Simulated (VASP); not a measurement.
# ZrS2 in VASP: single point with revPBE+D3(BJ)

Aim: the single point of ZrS2 with revPBE+D3(BJ).

Everything below comes from runs of VASP 6.6.1. Logs are shortened: lines on timing, memory, paths and dates and some standing lists are left out, and cuts for length are marked.

### 1 The cell of the first run

The cell holds a slab with vacuum, 3 atoms: a = 3.644 Å, b = 3.644 Å, c = 24.060 Å, α = 90.00°, β = 90.00°, γ = 120.00°.

### 2 Single point, revPBE+D3(BJ)

Contents of INCAR:

```
SYSTEM = ZrS2
  ALGO = Normal
  DIPOL = 0.5 0.5 0.620
  EDIFF = 1E-6
  ENCUT = 400
  GGA = RE
  GGA_COMPAT = .FALSE.
  IDIPOL = 3
  ISIF = 2
  ISMEAR = 0
  IVDW = 12
  LASPH = .TRUE.
  LCHARG = .FALSE.
  LDIPOL = .TRUE.
  LREAL = .FALSE.
  LWAVE = .FALSE.
  NBANDS = 19
  NELM = 120
  NELMDL = -8
  PREC = Accurate
  SIGMA = 0.04
```

Contents of KPOINTS:

```
k-points
0
G
  12 12 1
  0 0 0
```

Contents of POSCAR:

```
ZrS2
1.0
    3.6436355962      0.0000000000      0.0000000000
   -1.8218177981      3.1554809884      0.0000000000
    0.0000000000      0.0000000000     24.0600000000
S Zr
2 1
Direct
    0.0000000000      0.0000000000      0.5592676530
    0.3333333333      0.6666666667      0.6805420437
    0.6666666667      0.3333333333      0.6197638430
```

Potentials or basis: VASP PAW PBE potentials, release 64 (S, Zr_sv).

Started as:

```bash
cat potpaw_PBE.64/S/POTCAR potpaw_PBE.64/Zr_sv/POTCAR > POTCAR
mpirun -np 1 vasp_std > vasp.out
```

OUTCAR:

```text
SYSTEM = ZrS2
   EDIFF = 1E-6
   ENCUT = 400
   GGA = RE
   ISIF = 2
   ISMEAR = 0
   IVDW = 12
   LASPH = .TRUE.
   LREAL = .FALSE.
   NELM = 120
   NELMDL = -8
   PREC = Accurate
 IVDW          = 12

 ion  position               nearest neighbor table
   1  0.000  0.000  0.559-   3 2.56   3 2.56   3 2.56
   2  0.333  0.667  0.681-   3 2.56   3 2.56   3 2.56
   3  0.667  0.333  0.620-   1 2.56   1 2.56   1 2.56   2 2.56   2 2.56   2 2.56

  LATTYP: Found a hexagonal cell.
 ALAT       =     3.6436355962
 C/A-ratio  =     6.6032948040

  Lattice vectors:

 A1 = (   3.6436355962,   0.0000000000,   0.0000000000)
 A2 = (  -1.8218177981,   3.1554809884,   0.0000000000)
 A3 = (   0.0000000000,   0.0000000000,  24.0600000000)

Analysis of symmetry for initial positions (statically):
=====================================================================
 Subroutine PRICEL returns:
 Original cell was already a primitive cell.

 Routine SETGRP: Setting up the symmetry group for a
 hexagonal supercell.

 Subroutine GETGRP returns: Found  6 space group operations
 (whereof  6 operations were pure point group operations)
 out of a pool of 24 trial point group operations.

The static configuration has the point symmetry C_3v.

Analysis of symmetry for dynamics (positions and initial velocities):
=====================================================================
 Subroutine PRICEL returns:
 Original cell was already a primitive cell.

 Routine SETGRP: Setting up the symmetry group for a
 hexagonal supercell.

 Subroutine GETGRP returns: Found  6 space group operations
 (whereof  6 operations were pure point group operations)
 out of a pool of 24 trial point group operations.

The dynamic configuration has the point symmetry C_3v.

 Subroutine INISYM returns: Found  6 space group operations
 (whereof  6 operations are pure point group operations),
 and found     1 'primitive' translations

----------------------------------------------------------------------------------------

                                     Primitive cell

  volume of cell :     276.6280

  direct lattice vectors                    reciprocal lattice vectors
     3.643635596  0.000000000  0.000000000     0.274451156  0.158454449  0.000000000
    -1.821817798  3.155480988  0.000000000     0.000000000  0.316908897  0.000000000
     0.000000000  0.000000000 24.060000000     0.000000000  0.000000000  0.041562760

  length of vectors
     3.643635596  3.643635596 24.060000000     0.316908897  0.316908897  0.041562760

  position of ions in fractional coordinates (direct lattice)
     0.000000000  0.000000000  0.559267653
     0.333333333  0.666666667  0.680542044
     0.666666667  0.333333333  0.619763843

  ion indices of the primitive-cell ions
   primitive index   ion index
                 1           1
                 2           2
                 3           3

----------------------------------------------------------------------------------------

 KPOINTS: k-points

Automatic generation of k-mesh.
 Grid dimensions read from file:
 generate k-points for:   12   12    1

 Generating k-lattice:

  Cartesian coordinates                     Fractional coordinates (reciprocal lattice)
     0.022870930  0.013204537  0.000000000     0.083333333  0.000000000  0.000000000
     0.000000000  0.026409075  0.000000000     0.000000000  0.083333333  0.000000000
     0.000000000  0.000000000  0.041562760     0.000000000  0.000000000  1.000000000

  Length of vectors
     0.026409075  0.026409075  0.041562760

  Shift w.r.t. Gamma in fractional coordinates (k-lattice)
     0.000000000  0.000000000  0.000000000

 Subroutine IBZKPT returns following result:
 ===========================================

 Found     19 irreducible k-points:

 Following reciprocal coordinates:
            Coordinates               Weight
  0.000000  0.000000  0.000000      1.000000
  0.083333 -0.000000  0.000000      6.000000
  0.166667 -0.000000  0.000000      6.000000
  0.250000 -0.000000  0.000000      6.000000
  0.333333  0.000000  0.000000      6.000000
  0.416667 -0.000000  0.000000      6.000000
[... 11 lines left out ...]
  0.333333  0.250000  0.000000     12.000000
  0.333333  0.333333  0.000000      2.000000
   k-points           NKPTS =     19   k-points in BZ     NKDIM =     19   number of bands    NBANDS=     19
   number of dos      NEDOS =    301   number of ions     NIONS =      3
   total plane-waves  NPLWV =  92160
   dimension x,y,z NGX =    24 NGY =   24 NGZ =  160
   dimension x,y,z NGXF=    48 NGYF=   48 NGZF=  320
   ions per type =               2   1
   NGX,Y,Z   is equivalent  to a cutoff of  10.95, 10.95, 11.06 a.u.
   NGXF,Y,Z  is equivalent  to a cutoff of  21.90, 21.90, 22.11 a.u.
 SYSTEM =  ZrS2
   PREC   = accura    normal or accurate (medium, high low for compatibility)
   ISTART =      0    job   : 0-new  1-cont  2-samecut
   ICHARG =      2    charge: 1-file 2-atom 10-const
   ISPIN  =      1    spin polarized calculation?
   LNONCOLLINEAR =      F non collinear calculations
   LSORBIT =      F    spin-orbit coupling
   LASPH  =      T    aspherical Exc in radial PAW
   ENCUT  =  400.0 eV  29.40 Ry    5.42 a.u.   5.94  5.94 39.24*2*pi/ulx,y,z
   NELM   =    120;   NELMIN=  2; NELMDL= -8     # of ELM steps
   EDIFF  = 0.1E-05   stopping-criterion for ELM
   LREAL  =      F    real-space projection
   EDIFFG = 0.1E-04   stopping-criterion for IOM
   NSW    =      0    number of steps for IOM
   IBRION =     -1    ionic relax: 0-MD 1-quasi-New 2-CG
   NFREE  =      0    steps in history (QN), initial steepest desc. (CG)
   ISIF   =      2    stress and relaxation
   ISYM   =      2    0-nonsym 1-usesym 2-fastsym
   POTIM  = 0.5000    time-step for ionic-motion
   TEBEG  =    0.0;   TEEND  =   0.0 temperature during run
   PSTRESS=    0.0 pullay stress
   NELECT =      24.0000    total number of electrons
   NUPDOWN=      -1.0000    fix difference up-down
   EMIN   =  10.00;   EMAX   =-10.00  energy-range for DOS
   EFERMI =   0.00;   METHOD = LEGACY
   ISMEAR =     0;   SIGMA  =   0.04  broadening in eV -4-tet -1-fermi 0-gaus
   EFERMI_NEDOS =   21; number of points for ismear=-14 and -15
   IALGO  =     38    algorithm
   IMIX   =      4    mixing-type and parameters
     AMIX     =   0.40;   BMIX     =  1.00
     AMIX_MAG =   1.60;   BMIX_MAG =  1.00
  volume/ion in A,a.u.               =      92.21       622.26
  Fermi-wavevector in a.u.,A,eV,Ry     =   0.724736  1.369553  7.146356  0.525242
  Thomas-Fermi vector in A             =   1.815281
   LORBIT       =      0    0 simple, 1 ext, 2 COOP (PROOUT), +10 PAW based schemes
   GGA     = RE    functional components
   LHFCALC =     F    Hartree Fock is set to
   AEXX    =    0.0000 exact exchange contribution
   IVDW    =    12    specifies the selected vdW correction
   LEPSILON=     F    determine dielectric tensor
   LRPA    =     F    only Hartree local field effects (RPA)
 non-spin polarized calculation
 Gauss-broadening in eV      SIGMA  =   0.04
  energy-cutoff  :      400.00
  volume of cell :      276.63
 maximum number of plane-waves:      5070
 NGX is ok and might be reduce to    24
   NGX = 11   NGY = 11   NGZ = 79

 dipolmoment           0.000000      0.000000     -0.000001 electrons x Angstroem

 number of electron      24.0000008 magnetization

 dipolmoment           0.000000      0.000000      0.001387 electrons x Angstroem

 Free energy of the ion-electron system (eV)
  ---------------------------------------------------
  ext. energy  EPLUGINS =         0.00000000
  ---------------------------------------------------
  free energy    TOTEN  =       -20.59219850 eV

  energy without entropy =      -20.59219850  energy(sigma->0) =      -20.59219850

 E-fermi :  -3.4189     XC(G=0):  -2.7519

 val. band max:       -3.6338901956   @ k =   0.0000   0.0000   0.0000
 cond. band min:      -2.5057520758   @ k =   0.5000  -0.0000   0.0000
 fundamental gap:      1.1281381198
 Fermi energy:        -3.4188611412

 k-point     1 :       0.0000    0.0000    0.0000
  band No.  band energies     occupation
      1     -52.5046      2.00000
      2     -30.5715      2.00000
      3     -30.4083      2.00000
      4     -30.4083      2.00000
      5     -16.0747      2.00000
      6     -14.9266      2.00000
[... 11 lines left out ...]
     18       1.9120      0.00000
     19       2.2779      0.00000

 k-point     2 :       0.0833   -0.0000    0.0000
  band No.  band energies     occupation
      1     -52.5032      2.00000
      2     -30.5674      2.00000
      3     -30.4273      2.00000
      4     -30.4124      2.00000
      5     -16.0026      2.00000
      6     -14.9368      2.00000
[... 11 lines left out ...]
     18       2.0971      0.00000
     19       2.4149      0.00000

 k-point     3 :       0.1667   -0.0000    0.0000
  band No.  band energies     occupation
      1     -52.4995      2.00000
      2     -30.5562      2.00000
      3     -30.4788      2.00000
      4     -30.4234      2.00000
      5     -15.8021      2.00000
      6     -14.9630      2.00000
[... 11 lines left out ...]
     18       2.5360      0.00000
     19       2.7806      0.00000

 k-point     4 :       0.2500   -0.0000    0.0000
  band No.  band energies     occupation
      1     -52.4943      2.00000
      2     -30.5516      2.00000
      3     -30.5376      2.00000
      4     -30.4386      2.00000
      5     -15.5265      2.00000
      6     -14.9857      2.00000
[... 297 lines left out ...]
     18       4.4593      0.00000
     19       4.5260      0.00000

 k-point    18 :       0.3333    0.2500    0.0000
  band No.  band energies     occupation
      1     -52.4821      2.00000
      2     -30.6332      2.00000
      3     -30.5524      2.00000
      4     -30.5037      2.00000
      5     -14.9960      2.00000
      6     -14.8373      2.00000
[... 11 lines left out ...]
     18       4.6234      0.00000
     19       4.9101      0.00000

 k-point    19 :       0.3333    0.3333    0.0000
  band No.  band energies     occupation
      1     -52.4814      2.00000
      2     -30.5987      2.00000
      3     -30.5981      2.00000
      4     -30.5019      2.00000
      5     -14.9089      2.00000
      6     -14.8850      2.00000
[... 11 lines left out ...]
     18       5.0382      0.00000
     19       5.5450      0.00000

------------------------ aborting loop because EDIFF is reached ----------------------------------------

 vacuum level on the upper side and lower side of the slab       (xc-potential included)        -0.006        -0.027

 Edisp (eV)   -1.45822

 E8    (eV) :    -1.0396

  FORCE on cell =-STRESS in cart. coord.  units (eV):
  Direction    XX          YY          ZZ          XY          YZ          ZX
  --------------------------------------------------------------------------------------
  -------------------------------------------------------------------------------------
  Total      -0.10970    -0.10970     0.14514     0.00000    -0.00000     0.00000
  in kB      -0.63536    -0.63536     0.84063     0.00000    -0.00000     0.00000
  external pressure =       -0.14 kB  Pullay stress =        0.00 kB

 VOLUME and BASIS-vectors are now :
 -----------------------------------------------------------------------------
  energy-cutoff  :      400.00
  volume of cell :      276.63
      direct lattice vectors                 reciprocal lattice vectors
     3.643635596  0.000000000  0.000000000     0.274451156  0.158454449  0.000000000
    -1.821817798  3.155480988  0.000000000     0.000000000  0.316908897  0.000000000
     0.000000000  0.000000000 24.060000000     0.000000000  0.000000000  0.041562760

 POSITION                                       TOTAL-FORCE (eV/Angst)
 -----------------------------------------------------------------------------------
      0.00000      0.00000     13.45598         0.000000     -0.000000     -0.093451
     -0.00000      2.10365     16.37384         0.000000      0.000000      0.037582
      1.82182      1.05183     14.91152        -0.000000      0.000000      0.055869
 -----------------------------------------------------------------------------------
    total drift:                               -0.000000      0.000000      0.000397

  FREE ENERGIE OF THE ION-ELECTRON SYSTEM (eV)
  ---------------------------------------------------
  free  energy   TOTEN  =       -22.0504211387 eV

  energy  without entropy=      -22.0504211387  energy(sigma->0) =      -22.05042114

 vacuum level on the upper side and lower side of the slab         2.599         2.579
```

It took 90 s on 1 thread of Intel Xeon (Emerald Rapids), shared host; peak memory 0.32 GiB.

What came out:

| Property | Result |
| --- | --- |
| Free energy | -22.0504 eV |
| Largest force | 0.093 eV/Å |
| Band gap on the k mesh | 1.13 eV (least direct gap 1.72 eV) |
| Dispersion energy per atom | -0.486 eV |

Forces in eV/Å, atoms in the order of the input:
```
S    0.000  0.000 -0.093
S    0.000  0.000  0.038
Zr   0.000  0.000  0.056
```

Caveat: the PAW data sets were made with another functional, which shifts forces and pressure a little.
